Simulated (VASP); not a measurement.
# Ge8N (a cell with a defect) in VASP: single point with LDA

Aim: the single point of Ge8N (a cell with a defect) with LDA.

Program: VASP 6.6.1. These are calculated values, not measurements. Logs are shortened: lines on timing, memory, paths and dates and some standing lists are left out, and cuts for length are marked.

### Step 1. The cell of the first run

The cell holds a defect, 9 atoms: a = 5.621 Å, b = 5.621 Å, c = 5.621 Å, α = 90.00°, β = 90.00°, γ = 90.00°.

### Step 2. Single point, LDA

Input file INCAR:

```
PREC = Accurate
ENCUT = 520
EDIFF = 1E-6
ISMEAR = 0
SIGMA = 0.15
LREAL = False
LASPH = True
NELM = 80
ALGO = Normal
ISIF = 2
LWAVE = False
LCHARG = True
GGA = CA
LELF = True
LVHAR = True
NBANDS = 68
```

Input file KPOINTS:

```
regular mesh
0
Gamma
  6 6 6
```

Input file POSCAR:

```
Ge8N
1.0
    5.6214248924      0.0000000000      0.0000000000
    0.0000000000     -5.6214248924      0.0000000000
    0.0000000000      0.0000000000     -5.6214248924
Ge N
8 1
Direct
    0.5000000000      0.0000000000      0.0000000000
    0.0000000000      0.5000000000      0.0000000000
    0.0000000000      0.0000000000      0.5000000000
    0.5000000000      0.5000000000      0.5000000000
    0.7500000000      0.7500000000      0.7500000000
    0.2500000000      0.2500000000      0.7500000000
    0.2500000000      0.7500000000      0.2500000000
    0.7500000000      0.2500000000      0.2500000000
    0.7500000000      0.3750000000      0.8750000000
```

Potentials or basis: VASP PAW LDA potentials, release 64 (Ge_d, N).

Launch:

```console
$ cat potpaw_LDA.64/Ge_d/POTCAR potpaw_LDA.64/N/POTCAR > POTCAR
$ mpirun -np 1 vasp_std > vasp.out
```

OUTCAR:

```text
PREC = Accurate
   ENCUT = 520
   EDIFF = 1E-6
   ISMEAR = 0
   LREAL = False
   LASPH = True
   NELM = 80
   ISIF = 2
   GGA = CA

 ion  position               nearest neighbor table
   1  0.500  0.000  0.000-   5 2.43   6 2.43   7 2.43   8 2.43
   2  0.000  0.500  0.000-   9 1.72   6 2.43   7 2.43   8 2.43   5 2.43
   3  0.000  0.000  0.500-   5 2.43   6 2.43   7 2.43   8 2.43
   4  0.500  0.500  0.500-   5 2.43   6 2.43   7 2.43   8 2.43
   5  0.750  0.750  0.750-   9 2.22   2 2.43   3 2.43   4 2.43   1 2.43
   6  0.250  0.250  0.750-   1 2.43   2 2.43   3 2.43   4 2.43
   7  0.250  0.750  0.250-   1 2.43   2 2.43   3 2.43   4 2.43
   8  0.750  0.250  0.250-   9 2.22   2 2.43   3 2.43   4 2.43   1 2.43
   9  0.750  0.375  0.875-   2 1.72   5 2.22   8 2.22

  LATTYP: Found a simple cubic cell.
 ALAT       =     5.6214248924

  Lattice vectors:

 A1 = (   5.6214248924,   0.0000000000,   0.0000000000)
 A2 = (   0.0000000000,  -5.6214248924,   0.0000000000)
 A3 = (   0.0000000000,   0.0000000000,  -5.6214248924)

Analysis of symmetry for initial positions (statically):
=====================================================================
 Subroutine PRICEL returns:
 Original cell was already a primitive cell.

 Routine SETGRP: Setting up the symmetry group for a
 simple cubic supercell.

 Subroutine GETGRP returns: Found  2 space group operations
 (whereof  1 operations were pure point group operations)
 out of a pool of 48 trial point group operations.

The static configuration has the point symmetry C_1 .
 The point group associated with its full space group is C_1h.

Analysis of symmetry for dynamics (positions and initial velocities):
=====================================================================
 Subroutine PRICEL returns:
 Original cell was already a primitive cell.

 Routine SETGRP: Setting up the symmetry group for a
 simple cubic supercell.

 Subroutine GETGRP returns: Found  2 space group operations
 (whereof  1 operations were pure point group operations)
 out of a pool of 48 trial point group operations.

The dynamic configuration has the point symmetry C_1 .
 The point group associated with its full space group is C_1h.

 Subroutine INISYM returns: Found  2 space group operations
 (whereof  1 operations are pure point group operations),
 and found     1 'primitive' translations

----------------------------------------------------------------------------------------

                                     Primitive cell

  volume of cell :     177.6394

  direct lattice vectors                    reciprocal lattice vectors
     5.621424892  0.000000000  0.000000000     0.177890841  0.000000000  0.000000000
     0.000000000 -5.621424892  0.000000000     0.000000000 -0.177890841  0.000000000
     0.000000000  0.000000000 -5.621424892     0.000000000  0.000000000 -0.177890841

  length of vectors
     5.621424892  5.621424892  5.621424892     0.177890841  0.177890841  0.177890841

  position of ions in fractional coordinates (direct lattice)
     0.500000000  0.000000000  0.000000000
     0.000000000  0.500000000  0.000000000
     0.000000000  0.000000000  0.500000000
     0.500000000  0.500000000  0.500000000
     0.750000000  0.750000000  0.750000000
     0.250000000  0.250000000  0.750000000
     0.250000000  0.750000000  0.250000000
     0.750000000  0.250000000  0.250000000
     0.750000000  0.375000000  0.875000000

  ion indices of the primitive-cell ions
   primitive index   ion index
                 1           1
                 2           2
                 3           3
                 4           4
                 5           5
                 6           6
                 7           7
                 8           8
                 9           9

----------------------------------------------------------------------------------------

 KPOINTS: regular mesh

Automatic generation of k-mesh.
 Grid dimensions read from file:
 generate k-points for:    6    6    6

 Generating k-lattice:

  Cartesian coordinates                     Fractional coordinates (reciprocal lattice)
     0.029648473  0.000000000  0.000000000     0.166666667  0.000000000  0.000000000
     0.000000000 -0.029648473  0.000000000     0.000000000  0.166666667  0.000000000
     0.000000000  0.000000000 -0.029648473     0.000000000  0.000000000  0.166666667

  Length of vectors
     0.029648473  0.029648473  0.029648473

  Shift w.r.t. Gamma in fractional coordinates (k-lattice)
     0.000000000  0.000000000  0.000000000

 Subroutine IBZKPT returns following result:
 ===========================================

 Found     68 irreducible k-points:

 Following reciprocal coordinates:
            Coordinates               Weight
  0.000000  0.000000  0.000000      1.000000
  0.166667  0.000000  0.000000      2.000000
  0.000000  0.166667  0.000000      4.000000
  0.333333  0.000000  0.000000      2.000000
  0.000000  0.333333  0.000000      4.000000
  0.500000  0.000000  0.000000      1.000000
[... 16 lines left out ...]
 -0.333333  0.333333  0.000000      4.000000
  0.000000 -0.333333  0.333333      2.000000
 [... further k-points ...]
   k-points           NKPTS =     68   k-points in BZ     NKDIM =     68   number of bands    NBANDS=     68
   number of dos      NEDOS =    301   number of ions     NIONS =      9
   total plane-waves  NPLWV =  74088
   dimension x,y,z NGX =    42 NGY =   42 NGZ =   42
   dimension x,y,z NGXF=    84 NGYF=   84 NGZF=   84
   ions per type =               8   1
   NGX,Y,Z   is equivalent  to a cutoff of  12.42, 12.42, 12.42 a.u.
   NGXF,Y,Z  is equivalent  to a cutoff of  24.84, 24.84, 24.84 a.u.
 SYSTEM =  unknown system
   PREC   = accura    normal or accurate (medium, high low for compatibility)
   ISTART =      0    job   : 0-new  1-cont  2-samecut
   ICHARG =      2    charge: 1-file 2-atom 10-const
   ISPIN  =      1    spin polarized calculation?
   LNONCOLLINEAR =      F non collinear calculations
   LSORBIT =      F    spin-orbit coupling
   LASPH  =      T    aspherical Exc in radial PAW
   ENCUT  =  520.0 eV  38.22 Ry    6.18 a.u.  10.45 10.45 10.45*2*pi/ulx,y,z
   NELM   =     80;   NELMIN=  2; NELMDL= -5     # of ELM steps
   EDIFF  = 0.1E-05   stopping-criterion for ELM
   LREAL  =      F    real-space projection
   EDIFFG = 0.1E-04   stopping-criterion for IOM
   NSW    =      0    number of steps for IOM
   IBRION =     -1    ionic relax: 0-MD 1-quasi-New 2-CG
   NFREE  =      0    steps in history (QN), initial steepest desc. (CG)
   ISIF   =      2    stress and relaxation
   ISYM   =      2    0-nonsym 1-usesym 2-fastsym
   POTIM  = 0.5000    time-step for ionic-motion
   TEBEG  =    0.0;   TEEND  =   0.0 temperature during run
   PSTRESS=    0.0 pullay stress
   NELECT =     117.0000    total number of electrons
   NUPDOWN=      -1.0000    fix difference up-down
   EMIN   =  10.00;   EMAX   =-10.00  energy-range for DOS
   EFERMI =   0.00;   METHOD = LEGACY
   ISMEAR =     0;   SIGMA  =   0.15  broadening in eV -4-tet -1-fermi 0-gaus
   EFERMI_NEDOS =   21; number of points for ismear=-14 and -15
   IALGO  =     38    algorithm
   IMIX   =      4    mixing-type and parameters
     AMIX     =   0.40;   BMIX     =  1.00
     AMIX_MAG =   1.60;   BMIX_MAG =  1.00
  volume/ion in A,a.u.               =      19.74       133.20
  Fermi-wavevector in a.u.,A,eV,Ry     =   1.424373  2.691675 27.604019  2.028838
  Thomas-Fermi vector in A             =   2.544871
   LORBIT       =      0    0 simple, 1 ext, 2 COOP (PROOUT), +10 PAW based schemes
   GGA     = CA    functional components
   LHFCALC =     F    Hartree Fock is set to
   AEXX    =    0.0000 exact exchange contribution
   IVDW    =     0    specifies the selected vdW correction
   LEPSILON=     F    determine dielectric tensor
   LRPA    =     F    only Hartree local field effects (RPA)
 non-spin polarized calculation
 Gauss-broadening in eV      SIGMA  =   0.15
  energy-cutoff  :      520.00
  volume of cell :      177.64
 maximum number of plane-waves:      4801
 NGX is ok and might be reduce to    42

 number of electron     116.9999767 magnetization

 Free energy of the ion-electron system (eV)
  ---------------------------------------------------
  ext. energy  EPLUGINS =         0.00000000
  ---------------------------------------------------
  free energy    TOTEN  =       -46.55818874 eV

  energy without entropy =      -46.51405479  energy(sigma->0) =      -46.53612176

 E-fermi :   5.1055     XC(G=0): -10.6768

 val. band max:        5.1040440494   @ k =  -0.3333   0.0000   0.1667
 cond. band min:       5.1144349056   @ k =  -0.1667  -0.1667   0.3333
 fundamental gap:      0.0103908562
 Fermi energy:         5.1055020538

 k-point     1 :       0.0000    0.0000    0.0000
  band No.  band energies     occupation
      1     -20.1321      2.00000
      2     -20.0838      2.00000
      3     -20.0409      2.00000
      4     -19.9583      2.00000
      5     -19.9514      2.00000
      6     -19.9300      2.00000
[... 60 lines left out ...]
     67       8.3435      0.00000
     68       8.9036      0.00000

 k-point     2 :       0.1667    0.0000    0.0000
  band No.  band energies     occupation
      1     -20.1325      2.00000
      2     -20.0840      2.00000
      3     -20.0414      2.00000
      4     -19.9590      2.00000
      5     -19.9519      2.00000
      6     -19.9304      2.00000
[... 60 lines left out ...]
     67       8.4795      0.00000
     68       8.8591      0.00000

 k-point     3 :       0.0000    0.1667    0.0000
  band No.  band energies     occupation
      1     -20.1324      2.00000
      2     -20.0845      2.00000
      3     -20.0411      2.00000
      4     -19.9595      2.00000
      5     -19.9545      2.00000
      6     -19.9237      2.00000
[... 1480 lines left out ...]
     67       9.2347      0.00000
     68       9.5827      0.00000

 k-point    24 :       0.0000   -0.3333    0.3333
  band No.  band energies     occupation
      1     -20.1330      2.00000
      2     -20.0861      2.00000
      3     -20.0419      2.00000
      4     -19.9629      2.00000
      5     -19.9607      2.00000
      6     -19.9119      2.00000
[... 60 lines left out ...]
     67       9.0624      0.00000
     68       9.9832      0.00000

 [... further k-points ...]
[... 5 lines left out ...]
  --------------------------------------------------------------------------------------
  -------------------------------------------------------------------------------------
  Total       10.0414667      3.2668852      3.2668852     -1.5927038     -0.5826112     -1.5927039
  in kB       90.5666900     29.4649166     29.4649166    -14.3650245     -5.2547274    -14.3650251
  external PRESSURE =      49.8321744 kB  Pullay stress =       0.0000000 kB

 VOLUME and BASIS-vectors are now :
 -----------------------------------------------------------------------------
  energy-cutoff  :      520.00
  volume of cell :      177.64
      direct lattice vectors                 reciprocal lattice vectors
     5.621424892  0.000000000  0.000000000     0.177890841  0.000000000  0.000000000
     0.000000000 -5.621424892  0.000000000     0.000000000 -0.177890841  0.000000000
     0.000000000  0.000000000 -5.621424892     0.000000000  0.000000000 -0.177890841

 POSITION                                       TOTAL-FORCE (eV/Angst)
 -----------------------------------------------------------------------------------
      2.81071      0.00000      0.00000        -0.012808      0.041235      0.252279
      0.00000     -2.81071      0.00000         4.123260     -0.813627     -0.813627
      0.00000      0.00000     -2.81071         0.380046     -0.012441     -0.012441
      2.81071     -2.81071     -2.81071        -0.012808      0.252279      0.041235
      4.21607     -4.21607     -4.21607        -0.960148     -0.226438      0.219568
      1.40536     -1.40536     -4.21607         0.686538      0.035409      0.035409
      1.40536     -4.21607     -1.40536        -0.013348     -0.198715     -0.198715
      4.21607     -1.40536     -1.40536        -0.960148      0.219568     -0.226438
      4.21607     -2.10803     -4.91875        -3.230582      0.702730      0.702730
 -----------------------------------------------------------------------------------
    total drift:                               -0.000367      0.000223      0.000224

  FREE ENERGIE OF THE ION-ELECTRON SYSTEM (eV)
  ---------------------------------------------------
  free  energy   TOTEN  =       -46.5581887401 eV

  energy  without entropy=      -46.5140547858  energy(sigma->0) =      -46.53612176
```

Run time: 19 min. Hardware: 1 thread of Intel Xeon 8481C, shared host; peak memory 0.61 GiB.

Results:

- Free energy: -46.5582 eV
- Pressure: 5.0 GPa
- Largest force: 4.281 eV/Å
- Band gap on the k mesh: zero (an odd number of electrons rules out a gap without spin polarisation)

Forces in eV/Å, atoms in the order of the input:
```
Ge  -0.013  0.041  0.252
Ge   4.123 -0.814 -0.814
Ge   0.380 -0.012 -0.012
Ge  -0.013  0.252  0.041
Ge  -0.960 -0.226  0.220
Ge   0.687  0.035  0.035
Ge  -0.013 -0.199 -0.199
Ge  -0.960  0.220 -0.226
N   -3.231  0.703  0.703
```

Caveat: an odd number of electrons without spin polarisation forces a metal; a magnetic or distorted state may lie lower.
